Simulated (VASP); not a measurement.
# LiGeN: single point with PBE

Crystal: LiGeN.

```
Li Ge N
1.0
     3.52532    0.00000    0.00000
    -1.76266    3.05302    0.00000
     0.00000    0.00000    3.81045
Li Ge N
1 1 1
Direct
  0.66667 0.33333 0.50000
  0.33333 0.66667 0.00000
  0.00000 0.00000 0.00000
```

The cell was generated, and may not be a known phase.

* Program: VASP 6.6.1
* Task: single point
* Functional: PBE
* Potentials or basis: VASP PAW PBE potentials, release 64 (Li_sv, Ge_d, N)
* Cutoff: 750 eV
* k mesh: 4 × 4 × 4
* Occupations: gaussian, width 0.15 eV
* Spin: no spin polarisation
* Dipole correction: no
* Further INCAR settings: ALGO = Normal; EDIFF = 1e-06; NBANDS = 18

- Pressure: -0.3 GPa
- Band gap on the k mesh: zero (bands 11 and 12 overlap by 0.98 eV)

Stress tensor (GPa, compression positive):
```
-0.23  0.00  0.00
 0.00 -0.23  0.00
 0.00  0.00 -0.35
```

Levels at points of the mesh, in eV from the Fermi level:
```tsv
k point	band 8	band 9	band 10	band 11	band 12	band 13	band 14	band 15
(0.00, 0.00, 0.00)	-4.50	-4.10	-3.85	-3.85	3.44	3.46	3.46	3.99
(0.50, 0.00, 0.00)	-9.86	-5.19	-2.49	-1.43	1.85	3.29	4.63	6.45
(0.00, 0.00, 0.50)	-6.08	-3.75	-3.75	-3.63	1.80	4.44	4.44	7.87
(0.50, 0.00, 0.50)	-9.45	-4.99	-4.14	-1.44	-0.70	4.36	5.27	6.00
```

Wall time 9.5 s on 1 thread of Intel Xeon 8481C, on a shared host, peak memory 0.18 GiB.

Caveat: the k points lie up to 0.51 Å⁻¹ apart, too coarse for converged energies and pressures of a metal.
